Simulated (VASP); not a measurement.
# Ti5B12 (a cell with a defect) in VASP: relaxation of the atoms with PBE

Aim: the relaxation of the atoms of Ti5B12 (a cell with a defect) with PBE.

Program: VASP 6.6.1. These are calculated values, not measurements. Logs are shortened: lines on timing, memory, paths and dates and some standing lists are left out, and cuts for length are marked.

## (1) The cell of the first run

The cell holds a defect, 17 atoms: a = 5.251 Å, b = 5.251 Å, c = 6.448 Å, α = 90.00°, β = 90.00°, γ = 120.00°.

## (2) Relaxation of the atoms, PBE

The input, INCAR:

```
SYSTEM = Ti5B12
PREC = Accurate
ENCUT = 450
EDIFF = 1E-7
ISMEAR = 1
SIGMA = 0.1
LREAL = .False.
LASPH = .True.
NELM = 120
ALGO = Normal
ISIF = 2
LWAVE = .False.
LCHARG = .False.
GGA = PE
IBRION = 2
NSW = 90
EDIFFG = -0.02
GGA_COMPAT = .False.
NELMIN = 4
```

The input, KPOINTS:

```
Automatic mesh
0
Gamma
  4 4 3
  0 0 0
```

The input, POSCAR:

```
Ti5B12
1.0
    4.5476285100      2.6255746000      0.0000000000
   -4.5476285600      2.6255745200      0.0000000000
    0.0000000000      0.0000000000      6.4483601700
Ti B
5 12
Direct
    0.0000000000      0.0000000000      0.0000000000
    0.3333333300      0.6666666700      0.0000000000
    0.6666666700      0.3333333300      0.0000000000
    0.0000000000      0.0000000000      0.5000000000
    0.6666666700      0.3333333300      0.5000000000
    0.0000000000      0.6666666700      0.2500000000
    0.3333333300      0.3333333300      0.2500000000
    0.6666666700      0.0000000000      0.2500000000
    0.0000000000      0.3333333300      0.2500000000
    0.3333333300      0.0000000000      0.2500000000
    0.6666666700      0.6666666700      0.2500000000
    0.0000000000      0.6666666700      0.7500000000
    0.3333333300      0.3333333300      0.7500000000
    0.6666666700      0.0000000000      0.7500000000
    0.0000000000      0.3333333300      0.7500000000
    0.3333333300      0.0000000000      0.7500000000
    0.6666666700      0.6666666700      0.7500000000
```

Potentials or basis: VASP PAW PBE potentials, release 64 (Ti_sv, B).

On the command line:

```
> cat potpaw_PBE.64/Ti_sv/POTCAR potpaw_PBE.64/B/POTCAR > POTCAR
> mpirun -np 1 vasp_std > vasp.out
```

OUTCAR:

```text
SYSTEM = Ti5B12
   PREC = Accurate
   ENCUT = 450
   EDIFF = 1E-7
   ISMEAR = 1
   LREAL = .False.
   LASPH = .True.
   NELM = 120
   ISIF = 2
   GGA = PE
   IBRION = 2
   NSW = 90
   EDIFFG = -0.02
   NELMIN = 4

 ion  position               nearest neighbor table
   1  0.000  0.000  0.000-   8 2.38  10 2.38  14 2.38  16 2.38  12 2.38   9 2.38  15 2.38   6 2.38
                            11 2.38   7 2.38  13 2.38  17 2.38
   2  0.333  0.667  0.000-   6 2.38  12 2.38  10 2.38  16 2.38  14 2.38   8 2.38  15 2.38   9 2.38
                            11 2.38  17 2.38   7 2.38  13 2.38
   3  0.667  0.333  0.000-   9 2.38  15 2.38  14 2.38   8 2.38  10 2.38  16 2.38  12 2.38   6 2.38
                            13 2.38   7 2.38  11 2.38  17 2.38
   4  0.000  0.000  0.500-   8 2.38  10 2.38  14 2.38  16 2.38  12 2.38   9 2.38  15 2.38   6 2.38
                            11 2.38   7 2.38  13 2.38  17 2.38
   5  0.667  0.333  0.500-   9 2.38  15 2.38  14 2.38   8 2.38  10 2.38  16 2.38  12 2.38   6 2.38
                            13 2.38   7 2.38  11 2.38  17 2.38
   6  0.000  0.667  0.250-  11 1.75  10 1.75   9 1.75   2 2.38   4 2.38   1 2.38   5 2.38   3 2.38
[... 19 lines left out ...]
  16  0.333  0.000  0.750-  13 1.75  12 1.75  14 1.75   4 2.38   1 2.38   2 2.38   5 2.38   3 2.38

  17  0.667  0.667  0.750-  12 1.75  14 1.75  13 1.75   4 2.38   1 2.38   2 2.38   5 2.38   3 2.38

  LATTYP: Found a hexagonal cell.
 ALAT       =     5.2511491166
 C/A-ratio  =     1.2279902983

  Lattice vectors:

 A1 = (   4.5476285100,   2.6255746000,   0.0000000000)
 A2 = (  -4.5476285600,   2.6255745200,   0.0000000000)
 A3 = (   0.0000000000,   0.0000000000,   6.4483601700)

Analysis of symmetry for initial positions (statically):
=====================================================================
 Subroutine PRICEL returns:
 Original cell was already a primitive cell.

 Routine SETGRP: Setting up the symmetry group for a
 hexagonal supercell.

 Subroutine GETGRP returns: Found 24 space group operations
 (whereof 12 operations were pure point group operations)
 out of a pool of 24 trial point group operations.

The static configuration has the point symmetry D_3h.
 The point group associated with its full space group is D_6h.

Analysis of symmetry for dynamics (positions and initial velocities):
=====================================================================
 Subroutine PRICEL returns:
 Original cell was already a primitive cell.

 Routine SETGRP: Setting up the symmetry group for a
 hexagonal supercell.

 Subroutine GETGRP returns: Found 24 space group operations
 (whereof 12 operations were pure point group operations)
 out of a pool of 24 trial point group operations.

The dynamic configuration has the point symmetry D_3h.
[... 106 lines left out ...]
   ICHARG =      2    charge: 1-file 2-atom 10-const
   ISPIN  =      1    spin polarized calculation?
   LNONCOLLINEAR =      F non collinear calculations
   LSORBIT =      F    spin-orbit coupling
   LASPH  =      T    aspherical Exc in radial PAW
   ENCUT  =  450.0 eV  33.07 Ry    5.75 a.u.   9.08  9.08 11.15*2*pi/ulx,y,z
   NELM   =    120;   NELMIN=  4; NELMDL= -5     # of ELM steps
   EDIFF  = 0.1E-06   stopping-criterion for ELM
   LREAL  =      F    real-space projection
   EDIFFG = -.2E-01   stopping-criterion for IOM
   NSW    =     90    number of steps for IOM
   IBRION =      2    ionic relax: 0-MD 1-quasi-New 2-CG
   NFREE  =      1    steps in history (QN), initial steepest desc. (CG)
   ISIF   =      2    stress and relaxation
   ISYM   =      2    0-nonsym 1-usesym 2-fastsym
   POTIM  = 0.5000    time-step for ionic-motion
   TEBEG  =    0.0;   TEEND  =   0.0 temperature during run
   PSTRESS=    0.0 pullay stress
   NELECT =      96.0000    total number of electrons
   NUPDOWN=      -1.0000    fix difference up-down
   EMIN   =  10.00;   EMAX   =-10.00  energy-range for DOS
   EFERMI =   0.00;   METHOD = LEGACY
   ISMEAR =     1;   SIGMA  =   0.10  broadening in eV -4-tet -1-fermi 0-gaus
   EFERMI_NEDOS =   21; number of points for ismear=-14 and -15
   IALGO  =     38    algorithm
   IMIX   =      4    mixing-type and parameters
     AMIX     =   0.40;   BMIX     =  1.00
     AMIX_MAG =   1.60;   BMIX_MAG =  1.00
  volume/ion in A,a.u.               =       9.06        61.13
  Fermi-wavevector in a.u.,A,eV,Ry     =   1.398521  2.642822 26.611110  1.955861
  Thomas-Fermi vector in A             =   2.521671
   LORBIT       =      0    0 simple, 1 ext, 2 COOP (PROOUT), +10 PAW based schemes
   GGA     = PE    functional components
   LHFCALC =     F    Hartree Fock is set to
   AEXX    =    0.0000 exact exchange contribution
   IVDW    =     0    specifies the selected vdW correction
   LEPSILON=     F    determine dielectric tensor
   LRPA    =     F    only Hartree local field effects (RPA)
 conjugate gradient relaxation of ions
 non-spin polarized calculation
 Methfessel and Paxton  Order N= 1 SIGMA  =   0.10
  energy-cutoff  :      450.00
  volume of cell :      153.99
 maximum number of plane-waves:      3377
   NGX = 19   NGY = 19   NGZ = 23

--------------------------------------- Ionic step        1  -------------------------------------------

 number of electron      96.0000006 magnetization

 Free energy of the ion-electron system (eV)
  ---------------------------------------------------
  ext. energy  EPLUGINS =         0.00000000
  ---------------------------------------------------
  free energy    TOTEN  =      -132.96046640 eV

  energy without entropy =     -132.95553454  energy(sigma->0) =     -132.95882245

------------------------ aborting loop because EDIFF is reached ----------------------------------------

  FORCE on cell =-STRESS in cart. coord.  units (eV):
  Direction    XX          YY          ZZ          XY          YZ          ZX
  --------------------------------------------------------------------------------------
  -------------------------------------------------------------------------------------
  Total       -2.2925854     -2.2925854     -1.2060033      0.0000000      0.0000000      0.0000000
  in kB      -23.8532458    -23.8532458    -12.5478831      0.0000000      0.0000000      0.0000000
  external PRESSURE =     -20.0847916 kB  Pullay stress =       0.0000000 kB
[... 140 lines left out ...]
--------------------------------------- Ionic step        4  -------------------------------------------

 number of electron      96.0000006 magnetization

 Free energy of the ion-electron system (eV)
  ---------------------------------------------------
  ext. energy  EPLUGINS =         0.00000000
  ---------------------------------------------------
  free energy    TOTEN  =      -132.96388605 eV

  energy without entropy =     -132.95912383  energy(sigma->0) =     -132.96229865

 E-fermi :   7.9046     XC(G=0): -12.1864

 val. band max:        7.8789061847   @ k =   0.5000  -0.0000   0.0000
 cond. band min:       7.9316041692   @ k =   0.0000   0.0000   0.3333
 fundamental gap:      0.0526979844
 Fermi energy:         7.9046355159

 k-point     1 :       0.0000    0.0000    0.0000
  band No.  band energies     occupation
      1     -48.5925      2.00000
      2     -48.5343      2.00000
      3     -48.5159      2.00000
      4     -48.4855      2.00000
      5     -48.4465      2.00000
      6     -25.0798      2.00000
[... 513 lines left out ...]
  FREE ENERGIE OF THE ION-ELECTRON SYSTEM (eV)
  ---------------------------------------------------
  free  energy   TOTEN  =      -132.9638860539 eV

  energy  without entropy=     -132.9591238325  energy(sigma->0) =     -132.96229865

 reached required accuracy - stopping structural energy minimisation
```

OSZICAR:

```text
N       E                     dE             d eps       ncg     rms          rms(c)
DAV:   1     0.114791422386E+04    0.11479E+04   -0.41190E+04   912   0.174E+03
[... 42 lines left out ...]
DAV:   3    -0.132963932621E+03    0.29672E-03   -0.15015E-03  1230   0.393E-01    0.650E-02
DAV:   4    -0.132963902507E+03    0.30114E-04   -0.48754E-04  1198   0.148E-01    0.329E-02
DAV:   5    -0.132963888374E+03    0.14133E-04   -0.15693E-04  1237   0.114E-01    0.119E-02
DAV:   6    -0.132963886034E+03    0.23396E-05   -0.24454E-05  1231   0.316E-02    0.791E-03
DAV:   7    -0.132963886255E+03   -0.22047E-06   -0.44703E-06  1191   0.154E-02    0.536E-03
DAV:   8    -0.132963886078E+03    0.17653E-06   -0.12733E-06  1015   0.544E-03    0.825E-04
DAV:   9    -0.132963886054E+03    0.24042E-07   -0.69051E-08   637   0.168E-03
   4 F= -.13296389E+03 E0= -.13296230E+03  d E =-.587266E-03
```

Run time: 5.9 min. Hardware: 1 thread of Intel Xeon 8259CL, shared host; peak memory 0.26 GiB.

What came out:

```
Free energy                  : -132.9639 eV
Energy gained by relaxing    : 0.2 meV/atom
Ionic steps                  : 4
Pressure after relaxing      : -1.9 GPa
Largest force after relaxing : 0.010 eV/Å
Band gap on the k mesh       : zero (bands 48 and 49 overlap by 0.73 eV)
```

Forces in eV/Å, atoms in the order of the input:
```
Ti   0.000  0.000  0.000
Ti   0.000  0.000  0.000
Ti   0.000  0.000  0.000
Ti   0.000  0.000  0.000
Ti   0.000  0.000  0.000
B    0.008  0.005  0.003
B   -0.008  0.005  0.003
B    0.000 -0.009  0.003
B    0.000  0.009  0.003
B    0.008 -0.005  0.003
B   -0.008 -0.005  0.003
B    0.008  0.005 -0.003
B   -0.008  0.005 -0.003
B    0.000 -0.009 -0.003
B    0.000  0.009 -0.003
B    0.008 -0.005 -0.003
B   -0.008 -0.005 -0.003
```

The path:
```
step  energy change (eV)  largest force (eV/Å)  pressure (GPa)
   1              0.0000                0.0754           -2.01
   2             -0.0023                0.0419           -1.97
   3             -0.0028                0.0471           -1.94
   4             -0.0034                0.0095           -1.88
```

Final structure:
```xyz
17
Lattice="4.5476 2.6256 0.0000 -4.5476 2.6256 0.0000 0.0000 0.0000 6.4484" Properties=species:S:1:pos:R:3 pbc="T T T"
Ti    4.5476    2.6256    0.0000
Ti   -1.5159    2.6256    0.0000
Ti    1.5159    2.6256    0.0000
Ti    4.5476    2.6256    3.2242
Ti    1.5159    2.6256    3.2242
B     1.5158    4.3759    1.6038
B     0.0000    1.7504    1.6038
B     3.0318    1.7504    1.6038
B     3.0318    3.5007    1.6038
B     1.5158    0.8752    1.6038
B     0.0000    3.5008    1.6038
B     1.5158    4.3759    4.8446
B     0.0000    1.7504    4.8446
B     3.0318    1.7504    4.8446
B     3.0318    3.5007    4.8446
B     1.5158    0.8752    4.8446
B     0.0000    3.5008    4.8446
```

Levels at points of the mesh, in eV from the Fermi level:
| k point | band 46 | band 47 | band 48 | band 49 | band 50 | band 51 |
| --- | --- | --- | --- | --- | --- | --- |
| (0.00, 0.00, 0.00) | -0.39 | -0.39 | 0.45 | 0.45 | 1.22 | 1.22 |
| (0.50, 0.00, 0.00) | -0.94 | -0.69 | -0.28 | -0.03 | 0.60 | 1.66 |

The gap in the log of VASP goes by the Fermi energy; the results here count the filled bands.